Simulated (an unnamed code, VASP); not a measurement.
**One calculation of WCSe2O, two programs**

```
W Se O C
1.0
     3.28575    0.00000    0.00000
    -1.64288    2.84555    0.00000
     0.00000    0.00000   22.51871
W Se O C
1 2 1 1
Cartesian
  0.0000 0.0000 5.6844
  0.0000 1.8970 7.3687
  0.0000 1.8970 4.0000
  1.0953 2.8455 10.4687
  1.0953 2.8455 11.6187
```

Alike in both runs: task single point; functional PBE; dispersion D3(BJ); k mesh 9 × 9 × 1; occupations gaussian, width 0.05 eV; no spin polarisation.

```csv
,VASP,unnamed code
version,VASP 6.6.1,unnamed code
potentials or method,"VASP PAW PBE potentials, release 64 (W_sv, Se, O, C), cutoff 520 eV","scalar-relativistic, plane waves, PAW"
valence electrons in the cell,36,56
```

|  | VASP | unnamed code | unnamed code less VASP |
| --- | --- | --- | --- |
| gap on the k mesh at the Fermi level (eV) | 1.26 | 1.31 | +0.050 |
| least direct gap on the mesh (eV) | 1.67 | 1.67 | +0.004 |
| rms of the force components (eV/Å) | 0.267 | 0.563 | +0.2958 |

Atom by atom the forces differ by 0.297 eV/Å (rms over components). One of these differences is far larger than is usual between the two programs; its cause wasn't traced. VASP's potentials hold 36 valence electrons a cell and the unnamed code's 56, so a difference there can come from the potentials and not from the codes.

Spin-orbit coupling is off throughout. Noted on VASP's run: the standard files for N, O and F lose accuracy on very short bonds.

Run times:

- unnamed code: 29 s of wall time on 1 thread of an Arm Neoverse V2, started by `dft run input.yaml --threads 1 --pin off --max-ram 3072MiB --backend cpu --events-out ev --progress --plain --runs-dir out`.

Each time is that of a single run on a shared host, so it is rough. A time includes anything else that the run computed. The unnamed code was a development build.
